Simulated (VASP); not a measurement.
Runs of VASP 6.6.1 on PtSe2. The structure is trigonal, space group R-3m (No. 166). Conventional cell: a = 3.691 Å, b = 3.691 Å, c = 17.282 Å, α = 90.00°, β = 90.00°, γ = 120.00°. Within 3.3 Å of Pt (site symmetry -3m) lie 6 Se at 2.51 Å. Se (site symmetry 3m) has 3 Pt at 2.51 Å and 3 Se at 3.40 Å within 3.4 Å. 

```csv
level,potentials or basis,k mesh,cutoff (eV),gap on the mesh (eV),pressure (GPa),largest force (eV/Å)
LDA,"VASP PAW LDA potentials, release 64 (Pt, Se)",4 × 4 × 4,500,0.30,(c),0.32
PBE,"VASP PAW PBE potentials, release 64 (Pt, Se)",4 × 4 × 4,500,(a),3.6,0.16
PBE,"VASP PAW PBE potentials, release 64 (Pt, Se)",8 × 8 × 8,500,(b),3.6,0.14
r2SCAN,"VASP PAW PBE potentials, release 64 (Pt, Se)",4 × 4 × 4,550,0.52,1.3,0.02
PBEsol,"VASP PAW PBE potentials, release 64 (Pt, Se)",4 × 4 × 4,500,0.34,-0.7,0.18
```

Alike in all rows: task single point; no spin polarisation; cell as given; smearing gaussian 0.01 eV.

**Question.** Fill in the values left out.

**Answer.** (a) 0.39; (b) 0.38; (c) -2.7.

Caveats: some runs use coarse meshes; spin-orbit coupling is left out, which moves the levels of the heavy elements; the PAW data sets were made with another functional, which shifts forces and pressure a little (at least some runs); the cell stands under pressure (at least some runs).

A k mesh can miss the band edges, and the runs leave out spin-orbit coupling on Pt, Se.

Wall time of the runs with 3 atoms in the input: LDA single point, 37 s; PBEsol single point, 50 s; PBE single point (2 runs), 50 s to 3.8 min each; r2SCAN single point, 3.4 min. They ran on one MPI rank of AMD EPYC 7R43 (Zen 3). Launch command: `mpirun -np 1 vasp_std > vasp.out`. This isn't a like-for-like benchmark. The hosts were shared with other jobs.
